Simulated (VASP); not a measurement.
**Al3InN4: single point with r2SCAN**

Al3InN4:

```xyz
8
Lattice="3.1831 0.0000 0.0000 0.0000 6.4291 0.0000 0.0000 0.0000 4.5118" Properties=species:S:1:pos:R:3 pbc="T T T"
Al    0.0000    4.8983   -0.0023
Al    1.5915    0.0000    2.2393
Al    0.0000    1.5308   -0.0023
N     1.5915    4.9804    1.0408
N     0.0000    0.0000    3.3288
N     1.5915    1.4487    1.0408
N     0.0000    3.2145    3.6490
In    1.5915    3.2145    2.2412
```

```yaml
Program: VASP 6.6.1
Task: single point
Functional: r2SCAN
Potentials_or_basis: VASP PAW PBE potentials, release 64 (Al, N, In_d)
Cutoff: 660 eV
k_mesh: 8 × 4 × 6
Occupations: gaussian, width 0.01 eV
Spin: no spin polarisation
Dipole_correction: no
Further_INCAR_settings: ALGO = Normal; EDIFF = 1e-06; NBANDS = 31
```

The pressure is -0.1 GPa. The largest force is 0.061 eV/Å. The band gap on the k mesh is 2.47 eV (least direct gap 2.55 eV).

Forces in eV/Å, atoms in the order of the input:
```
Al   0.000  0.001 -0.003
Al   0.000  0.000  0.002
Al   0.000 -0.001 -0.003
N    0.000  0.032 -0.024
N    0.000  0.000 -0.001
N    0.000 -0.032 -0.024
N    0.000  0.000  0.061
In   0.000  0.000 -0.007
```

Levels at points of the mesh, in eV from the valence-band top:
```tsv
k point	band 18	band 19	band 20	band 21	band 22	band 23	band 24	band 25
(0.00, 0.00, 0.00)	-1.11	-0.74	-0.39	-0.08	2.47	3.59	6.73	6.92
(0.50, 0.00, 0.00)	-2.21	-2.10	-1.53	-0.80	3.19	3.43	6.20	7.06
(0.00, 0.50, 0.00)	-1.37	-1.25	-0.94	0.00	4.10	4.58	5.32	5.72
(0.50, 0.50, 0.00)	-2.50	-2.32	-2.10	-1.62	4.34	4.79	5.48	5.50
(0.00, 0.00, 0.50)	-1.40	-0.96	-0.90	-0.24	4.41	5.31	6.25	6.76
(0.50, 0.00, 0.50)	-1.45	-1.17	-0.92	-0.72	5.40	5.79	6.02	6.53
(0.00, 0.50, 0.50)	-1.56	-1.39	-0.71	-0.29	4.96	5.94	6.64	6.83
(0.50, 0.50, 0.50)	-1.84	-1.69	-1.65	-1.45	6.27	6.55	6.91	7.12
```

It took 20 min on 1 thread of Oxide Virtual Turin-like Processor (shared host), peak memory 0.36 GiB.

Caveat: the PAW data sets were made with another functional, which shifts forces and pressure a little; spin-orbit coupling is left out, which moves the levels of the heavy elements. A k mesh can miss the band edges.
